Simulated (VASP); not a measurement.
# VN (Fm-3m) in VASP: further runs

The runs below take VN through single point, relaxation of cell and atoms, with PBEsol.

All numbers are computed with VASP 6.6.1; they aren't measurements. Logs are shortened: lines on timing, memory, paths and dates and some standing lists are left out, and cuts for length are marked.

## 1. The cell of the first run

Symmetry: Fm-3m, No. 225, cubic system. Conventional cell: a = 4.073 Å, b = 4.073 Å, c = 4.073 Å, α = 90.00°, β = 90.00°, γ = 90.00°. Within 2.7 Å of V (site symmetry m-3m) lie 6 N at 2.04 Å. N (site symmetry m-3m) has 6 V at 2.04 Å within 2.7 Å.

## 2. Single point, PBEsol

Input file INCAR:

```
PREC = Accurate
ENCUT = 520
EDIFF = 1E-6
ISMEAR = 0
SIGMA = 0.1
LREAL = F
LASPH = T
NELM = 100
ALGO = Normal
ISIF = 2
LWAVE = F
LCHARG = F
GGA = PS
NBANDS = 16
```

Input file KPOINTS:

```
regular mesh
0
Gamma
  18 18 18
```

Input file POSCAR:

```
VN
1.0
    0.0000000000      2.0364207725      2.0364207725
    2.0364207725      0.0000000000      2.0364207725
    2.0364207725      2.0364207725      0.0000000000
V N
1 1
Direct
    0.0000000000      0.0000000000      0.0000000000
    0.5000000000      0.5000000000      0.5000000000
```

Potentials or basis: VASP PAW PBE potentials, release 64 (V_sv, N).

Command:

```console
> cat potpaw_PBE.64/V_sv/POTCAR potpaw_PBE.64/N/POTCAR > POTCAR
> mpirun -np 1 vasp_std > vasp.out
```

OUTCAR:

```text
PREC = Accurate
   ENCUT = 520
   EDIFF = 1E-6
   ISMEAR = 0
   LREAL = F
   LASPH = T
   NELM = 100
   ISIF = 2
   GGA = PS

 ion  position               nearest neighbor table
   1  0.000  0.000  0.000-   2 2.04   2 2.04   2 2.04   2 2.04   2 2.04   2 2.04
   2  0.500  0.500  0.500-   1 2.04   1 2.04   1 2.04   1 2.04   1 2.04   1 2.04

  LATTYP: Found a face centered cubic cell.
 ALAT       =     4.0728415450

  Lattice vectors:

 A1 = (   0.0000000000,   2.0364207725,   2.0364207725)
 A2 = (   2.0364207725,   0.0000000000,   2.0364207725)
 A3 = (   2.0364207725,   2.0364207725,   0.0000000000)

Analysis of symmetry for initial positions (statically):
=====================================================================
 Subroutine PRICEL returns:
 Original cell was already a primitive cell.

 Routine SETGRP: Setting up the symmetry group for a
 face centered cubic supercell.

 Subroutine GETGRP returns: Found 48 space group operations
 (whereof 48 operations were pure point group operations)
 out of a pool of 48 trial point group operations.

The static configuration has the point symmetry O_h .

Analysis of symmetry for dynamics (positions and initial velocities):
=====================================================================
 Subroutine PRICEL returns:
 Original cell was already a primitive cell.

 Routine SETGRP: Setting up the symmetry group for a
 face centered cubic supercell.

 Subroutine GETGRP returns: Found 48 space group operations
 (whereof 48 operations were pure point group operations)
 out of a pool of 48 trial point group operations.

The dynamic configuration has the point symmetry O_h .

 Subroutine INISYM returns: Found 48 space group operations
 (whereof 48 operations are pure point group operations),
 and found     1 'primitive' translations

----------------------------------------------------------------------------------------

                                     Primitive cell

  volume of cell :      16.8901

  direct lattice vectors                    reciprocal lattice vectors
     0.000000000  2.036420773  2.036420773    -0.245528825  0.245528825  0.245528825
     2.036420773  0.000000000  2.036420773     0.245528825 -0.245528825  0.245528825
     2.036420773  2.036420773  0.000000000     0.245528825  0.245528825 -0.245528825

  length of vectors
     2.879933875  2.879933875  2.879933875     0.425268400  0.425268400  0.425268400

  position of ions in fractional coordinates (direct lattice)
     0.000000000  0.000000000  0.000000000
     0.500000000  0.500000000  0.500000000

  ion indices of the primitive-cell ions
   primitive index   ion index
                 1           1
                 2           2

----------------------------------------------------------------------------------------

 KPOINTS: regular mesh

Automatic generation of k-mesh.
 Grid dimensions read from file:
 generate k-points for:   18   18   18

 Generating k-lattice:

  Cartesian coordinates                     Fractional coordinates (reciprocal lattice)
    -0.013640490  0.013640490  0.013640490     0.055555556  0.000000000  0.000000000
     0.013640490 -0.013640490  0.013640490     0.000000000  0.055555556  0.000000000
     0.013640490  0.013640490 -0.013640490     0.000000000  0.000000000  0.055555556

  Length of vectors
     0.023626022  0.023626022  0.023626022

  Shift w.r.t. Gamma in fractional coordinates (k-lattice)
     0.000000000  0.000000000  0.000000000

 Subroutine IBZKPT returns following result:
 ===========================================

 Found    195 irreducible k-points:

 Following reciprocal coordinates:
            Coordinates               Weight
  0.000000  0.000000  0.000000      1.000000
  0.055556  0.000000  0.000000      8.000000
  0.111111  0.000000  0.000000      8.000000
  0.166667  0.000000  0.000000      8.000000
  0.222222  0.000000  0.000000      8.000000
  0.277778  0.000000  0.000000      8.000000
[... 16 lines left out ...]
 -0.277778  0.055556  0.000000     24.000000
 -0.222222  0.055556  0.000000     24.000000
 [... further k-points ...]
   k-points           NKPTS =    195   k-points in BZ     NKDIM =    195   number of bands    NBANDS=     16
   number of dos      NEDOS =    301   number of ions     NIONS =      2
   total plane-waves  NPLWV =  13824
   dimension x,y,z NGX =    24 NGY =   24 NGZ =   24
   dimension x,y,z NGXF=    48 NGYF=   48 NGZF=   48
   ions per type =               1   1
   NGX,Y,Z   is equivalent  to a cutoff of  13.85, 13.85, 13.85 a.u.
   NGXF,Y,Z  is equivalent  to a cutoff of  27.71, 27.71, 27.71 a.u.
 SYSTEM =  unknown system
   PREC   = accura    normal or accurate (medium, high low for compatibility)
   ISTART =      0    job   : 0-new  1-cont  2-samecut
   ICHARG =      2    charge: 1-file 2-atom 10-const
   ISPIN  =      1    spin polarized calculation?
   LNONCOLLINEAR =      F non collinear calculations
   LSORBIT =      F    spin-orbit coupling
   LASPH  =      T    aspherical Exc in radial PAW
   ENCUT  =  520.0 eV  38.22 Ry    6.18 a.u.   5.35  5.35  5.35*2*pi/ulx,y,z
   NELM   =    100;   NELMIN=  2; NELMDL= -5     # of ELM steps
   EDIFF  = 0.1E-05   stopping-criterion for ELM
   LREAL  =      F    real-space projection
   EDIFFG = 0.1E-04   stopping-criterion for IOM
   NSW    =      0    number of steps for IOM
   IBRION =     -1    ionic relax: 0-MD 1-quasi-New 2-CG
   NFREE  =      0    steps in history (QN), initial steepest desc. (CG)
   ISIF   =      2    stress and relaxation
   ISYM   =      2    0-nonsym 1-usesym 2-fastsym
   POTIM  = 0.5000    time-step for ionic-motion
   TEBEG  =    0.0;   TEEND  =   0.0 temperature during run
   PSTRESS=    0.0 pullay stress
   NELECT =      18.0000    total number of electrons
   NUPDOWN=      -1.0000    fix difference up-down
   EMIN   =  10.00;   EMAX   =-10.00  energy-range for DOS
   EFERMI =   0.00;   METHOD = LEGACY
   ISMEAR =     0;   SIGMA  =   0.10  broadening in eV -4-tet -1-fermi 0-gaus
   EFERMI_NEDOS =   21; number of points for ismear=-14 and -15
   IALGO  =     38    algorithm
   IMIX   =      4    mixing-type and parameters
     AMIX     =   0.40;   BMIX     =  1.00
     AMIX_MAG =   1.60;   BMIX_MAG =  1.00
  volume/ion in A,a.u.               =       8.45        56.99
  Fermi-wavevector in a.u.,A,eV,Ry     =   1.672200  3.159999 38.045317  2.796252
  Thomas-Fermi vector in A             =   2.757389
   LORBIT       =      0    0 simple, 1 ext, 2 COOP (PROOUT), +10 PAW based schemes
   GGA     = PS    functional components
   LHFCALC =     F    Hartree Fock is set to
   AEXX    =    0.0000 exact exchange contribution
   IVDW    =     0    specifies the selected vdW correction
   LEPSILON=     F    determine dielectric tensor
   LRPA    =     F    only Hartree local field effects (RPA)
 non-spin polarized calculation
 Gauss-broadening in eV      SIGMA  =   0.10
  energy-cutoff  :      520.00
  volume of cell :       16.89
 maximum number of plane-waves:       469
 NGX is ok and might be reduce to    24
   NGX = 11   NGY = 11   NGZ = 11

 number of electron      18.0000005 magnetization

 Free energy of the ion-electron system (eV)
  ---------------------------------------------------
  ext. energy  EPLUGINS =         0.00000000
  ---------------------------------------------------
  free energy    TOTEN  =       -20.56703862 eV

  energy without entropy =      -20.56037194  energy(sigma->0) =      -20.56370528

 E-fermi :  12.3791     XC(G=0): -14.0156

 val. band max:       12.3723331304   @ k =  -0.0556   0.0556   0.0000
 cond. band min:      12.3808056814   @ k =  -0.3333   0.1111   0.0000
 fundamental gap:      0.0084725510
 Fermi energy:        12.3791070182

 k-point     1 :       0.0000    0.0000    0.0000
  band No.  band energies     occupation
      1     -52.7955      2.00000
      2     -26.5167      2.00000
      3     -26.5167      2.00000
      4     -26.5167      2.00000
      5      -5.8269      2.00000
      6      10.0928      2.00000
[... 8 lines left out ...]
     15      26.3583      0.00000
     16      32.6525      0.00000

 k-point     2 :       0.0556    0.0000    0.0000
  band No.  band energies     occupation
      1     -52.7928      2.00000
      2     -26.5347      2.00000
      3     -26.5183      2.00000
      4     -26.5183      2.00000
      5      -5.7591      2.00000
      6       9.5605      2.00000
[... 8 lines left out ...]
     15      26.3634      0.00000
     16      32.5826      0.00000

 k-point     3 :       0.1111    0.0000    0.0000
  band No.  band energies     occupation
      1     -52.7851      2.00000
      2     -26.5865      2.00000
      3     -26.5230      2.00000
      4     -26.5230      2.00000
      5      -5.5602      2.00000
      6       8.6565      2.00000
[... 8 lines left out ...]
     15      26.3096      0.00000
     16      32.3103      0.00000

 k-point     4 :       0.1667    0.0000    0.0000
  band No.  band energies     occupation
      1     -52.7734      2.00000
      2     -26.6648      2.00000
      3     -26.5301      2.00000
      4     -26.5301      2.00000
      5      -5.2431      2.00000
      6       7.6382      2.00000
[... 8 lines left out ...]
     15      26.0895      0.00000
     16      31.7623      0.00000

 k-point     5 :       0.2222    0.0000    0.0000
  band No.  band energies     occupation
      1     -52.7590      2.00000
      2     -26.7597      2.00000
      3     -26.5389      2.00000
      4     -26.5389      2.00000
      5      -4.8292      2.00000
      6       6.5885      2.00000
[... 8 lines left out ...]
     15      25.7792      0.00000
     16      30.9208      0.00000

 k-point     6 :       0.2778    0.0000    0.0000
  band No.  band energies     occupation
      1     -52.7436      2.00000
      2     -26.8593      2.00000
      3     -26.5481      2.00000
      4     -26.5481      2.00000
      5      -4.3486      2.00000
      6       5.5712      2.00000
[... 8 lines left out ...]
     15      25.6665      0.00000
     16      29.9173      0.00000

 k-point     7 :       0.3333    0.0000    0.0000
  band No.  band energies     occupation
      1     -52.7291      2.00000
      2     -26.9515      2.00000
      3     -26.5568      2.00000
      4     -26.5568      2.00000
      5      -3.8437      2.00000
      6       4.6449      2.00000
[... 8 lines left out ...]
     15      25.9249      0.00000
     16      28.9262      0.00000

 k-point     8 :       0.3889    0.0000    0.0000
  band No.  band energies     occupation
      1     -52.7172      2.00000
      2     -27.0259      2.00000
      3     -26.5638      2.00000
      4     -26.5638      2.00000
      5      -3.3750      2.00000
      6       3.8757      2.00000
[... 8 lines left out ...]
     15      26.3971      0.00000
     16      28.0933      0.00000

 k-point     9 :       0.4444    0.0000    0.0000
  band No.  band energies     occupation
      1     -52.7094      2.00000
      2     -27.0740      2.00000
      3     -26.5683      2.00000
      4     -26.5683      2.00000
      5      -3.0274      2.00000
      6       3.3487      2.00000
[... 8 lines left out ...]
     15      26.8142      0.00000
     16      27.5352      0.00000
[... 172 lines left out ...]
 k-point    19 :       0.5000    0.0556    0.0000
  band No.  band energies     occupation
      1     -52.7059      2.00000
      2     -27.0823      2.00000
      3     -26.5802      2.00000
      4     -26.5741      2.00000
      5      -2.9343      2.00000
      6       3.2535      2.00000
[... 8 lines left out ...]
     15      26.8165      0.00000
     16      27.3188      0.00000

 k-point    20 :      -0.4444    0.0556    0.0000
  band No.  band energies     occupation
      1     -52.7068      2.00000
      2     -27.0768      2.00000
      3     -26.5832      2.00000
      4     -26.5700      2.00000
      5      -2.9754      2.00000
      6       3.3124      2.00000
[... 8 lines left out ...]
     15      26.7498      0.00000
     16      27.3583      0.00000

 k-point    21 :      -0.3889    0.0556    0.0000
  band No.  band energies     occupation
      1     -52.7129      2.00000
      2     -27.0396      2.00000
      3     -26.5826      2.00000
      4     -26.5631      2.00000
      5      -3.2472      2.00000
      6       3.7141      2.00000
[... 8 lines left out ...]
     15      26.4404      0.00000
     16      27.7002      0.00000

 k-point    22 :      -0.3333    0.0556    0.0000
  band No.  band energies     occupation
      1     -52.7233      2.00000
      2     -26.9749      2.00000
      3     -26.5784      2.00000
      4     -26.5542      2.00000
      5      -3.6696      2.00000
      6       4.3786      2.00000
[... 8 lines left out ...]
     15      25.9944      0.00000
     16      28.3200      0.00000

 k-point    23 :      -0.2778    0.0556    0.0000
  band No.  band energies     occupation
      1     -52.7370      2.00000
      2     -26.8898      2.00000
      3     -26.5711      2.00000
      4     -26.5444      2.00000
      5      -4.1551      2.00000
      6       5.2173      2.00000
[... 8 lines left out ...]
     15      25.6691      0.00000
     16      29.1128      0.00000

 k-point    24 :      -0.2222    0.0556    0.0000
  band No.  band energies     occupation
      1     -52.7521      2.00000
      2     -26.7942      2.00000
      3     -26.5615      2.00000
      4     -26.5347      2.00000
      5      -4.6369      2.00000
      6       6.1567      2.00000
[... 8 lines left out ...]
     15      25.6873      0.00000
     16      29.9652      0.00000

 [... further k-points ...]
[... 5 lines left out ...]
  --------------------------------------------------------------------------------------
  -------------------------------------------------------------------------------------
  Total        0.0743000      0.0743000      0.0743000     -0.0000000     -0.0000000      0.0000000
  in kB        7.0480123      7.0480123      7.0480123     -0.0000000     -0.0000000      0.0000000
  external PRESSURE =       7.0480123 kB  Pullay stress =       0.0000000 kB

 VOLUME and BASIS-vectors are now :
 -----------------------------------------------------------------------------
  energy-cutoff  :      520.00
  volume of cell :       16.89
      direct lattice vectors                 reciprocal lattice vectors
     0.000000000  2.036420773  2.036420773    -0.245528825  0.245528825  0.245528825
     2.036420773  0.000000000  2.036420773     0.245528825 -0.245528825  0.245528825
     2.036420773  2.036420773  0.000000000     0.245528825  0.245528825 -0.245528825

 POSITION                                       TOTAL-FORCE (eV/Angst)
 -----------------------------------------------------------------------------------
      0.00000      0.00000      0.00000        -0.000000      0.000000      0.000000
      2.03642      2.03642      2.03642         0.000000     -0.000000      0.000000
 -----------------------------------------------------------------------------------
    total drift:                                0.000000     -0.000000     -0.000000

  FREE ENERGIE OF THE ION-ELECTRON SYSTEM (eV)
  ---------------------------------------------------
  free  energy   TOTEN  =       -20.5670386154 eV

  energy  without entropy=      -20.5603719442  energy(sigma->0) =      -20.56370528
```

Run time: 17 s. Hardware: 1 thread of Intel Xeon 6975P-C (Granite Rapids), shared host; peak memory 0.17 GiB.

What came out:

| Property | Result |
| --- | --- |
| Free energy | -20.5670 eV |
| Pressure | 0.7 GPa |
| Band gap on the k mesh | zero (band 9 reaches 13.03 eV, above the bottom of band 10 at 10.75 eV) |

Caveat: the PAW data sets were made with another functional, which shifts forces and pressure a little; the run has no spin polarisation.

## 3. Relaxation of cell and atoms, PBEsol

Input file INCAR:

```
  ALGO = Normal
  EDIFF = 1E-6
  EDIFFG = -0.005
  ENCUT = 600
  GGA = PS
  IBRION = 2
  ISIF = 3
  ISMEAR = 0
  LASPH = T
  LCHARG = F
  LREAL = F
  LWAVE = F
  NELM = 60
  NSW = 100
  PREC = Accurate
  SIGMA = 0.1
```

Input file KPOINTS:

```
k-points
0
Gamma
  18 18 18
```

POSCAR is that of step 2.

Potentials or basis: VASP PAW PBE potentials, release 64 (V_sv, N).

Command:

```console
> cat potpaw_PBE.64/V_sv/POTCAR potpaw_PBE.64/N/POTCAR > POTCAR
> mpirun -np 1 vasp_std > vasp.out
```

Run time: 30 s. Hardware: 1 thread of Intel Xeon 6975P-C (Granite Rapids), shared host; peak memory 0.19 GiB.

Results (log left out):

```yaml
Free_energy: -20.5690 eV
Relaxed_volume: 8.46 Å³/atom
Relaxed_cell: a = 2.882 Å, b = 2.882 Å, c = 2.882 Å, α = 60.00°, β = 60.00°, γ = 60.00°
Space_group_after_relaxing_to_0.05_Å: Fm-3m (No. 225)
Energy_gained_by_relaxing: 0.0 meV/atom
Ionic_steps: 3
Pressure_after_relaxing: 0.0 GPa
```

Final structure:
```
CELL_PARAMETERS angstrom
0.00000 2.03755 2.03755
2.03755 0.00000 2.03755
2.03755 2.03755 0.00000
ATOMIC_POSITIONS crystal
V 0.00000 0.00000 0.00000
N 0.50000 0.50000 0.50000
```

Levels at points of the mesh, in eV from the Fermi level:
| k point | band 5 | band 6 | band 7 | band 8 | band 9 | band 10 | band 11 | band 12 | band 13 |
| --- | --- | --- | --- | --- | --- | --- | --- | --- | --- |
| (0.00, 0.00, 0.00) | -18.19 | -2.28 | -2.28 | -2.28 | -1.63 | -1.63 | -1.63 | -0.52 | -0.52 |
| (0.50, 0.00, 0.00) | -15.27 | -9.21 | -6.33 | -6.33 | 0.65 | 0.65 | 1.57 | 5.25 | 5.25 |
| (0.50, 0.50, 0.00) | -16.34 | -6.83 | -4.06 | -3.74 | -3.74 | 0.52 | 1.31 | 1.31 | 2.92 |

Caveat: the bands computed are all filled at some k points, so no gap is given; the PAW data sets were made with another functional, which shifts forces and pressure a little; the run has no spin polarisation.
